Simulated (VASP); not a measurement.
Input of a VASP 6.6.1 run:

The input INCAR:

```
SYSTEM = BiPb4
PREC = Accurate ; ENCUT = 520
EDIFF = 1E-6 ; ISMEAR = -1
SIGMA = 0.08 ; LREAL = .False.
LASPH = .True. ; NELM = 100
ALGO = Normal ; ISIF = 2
LWAVE = .False. ; LCHARG = .True.
LDIPOL = .True. ; IDIPOL = 3
DIPOL = 0.5 0.5 0.500 ; GGA = PE
LELF = .True. ; LVHAR = .True.
LVACPOTAV = .True. ; NBANDS = 44
```

KPOINTS

```
Automatic mesh
0
Gamma
  12 12 1
  0 0 0
```

POSCAR

```
BiPb4
1.0
    3.5630884189      0.0000000000      0.0000000000
   -1.7815442094      3.0857250867      0.0000000000
    0.0000000000      0.0000000000     27.6370000000
Pb Bi
4 1
Direct
    0.8333333333      0.1666666667      0.2958165965
    0.1666666667      0.8333333333      0.3943969012
    0.8333333333      0.1666666667      0.6056030995
    0.1666666667      0.8333333333      0.7041834014
    0.5000000000      0.5000000000      0.5000000014
```

Potentials or basis: VASP PAW PBE potentials, release 64 (Pb_d, Bi_d).

Command:

```bash
$ cat potpaw_PBE.64/Pb_d/POTCAR potpaw_PBE.64/Bi_d/POTCAR > POTCAR
$ mpirun -np 1 vasp_std > vasp.out
```

Problem. What does it give for the largest force?

Solution. 0.137 eV/Å.

Forces on the atoms (eV/Å):
```
Pb   0.000  0.000 -0.137
Pb   0.000  0.000  0.015
Pb   0.000  0.000 -0.015
Pb   0.000  0.000  0.137
Bi   0.000  0.000  0.000
```

Cost: a run of the PBE single point behind this (5 atoms in its input) needed 3.9 min (wall time) on one MPI rank of Intel Xeon 6975P-C (Granite Rapids). The host was shared with other jobs, which can slow a run.
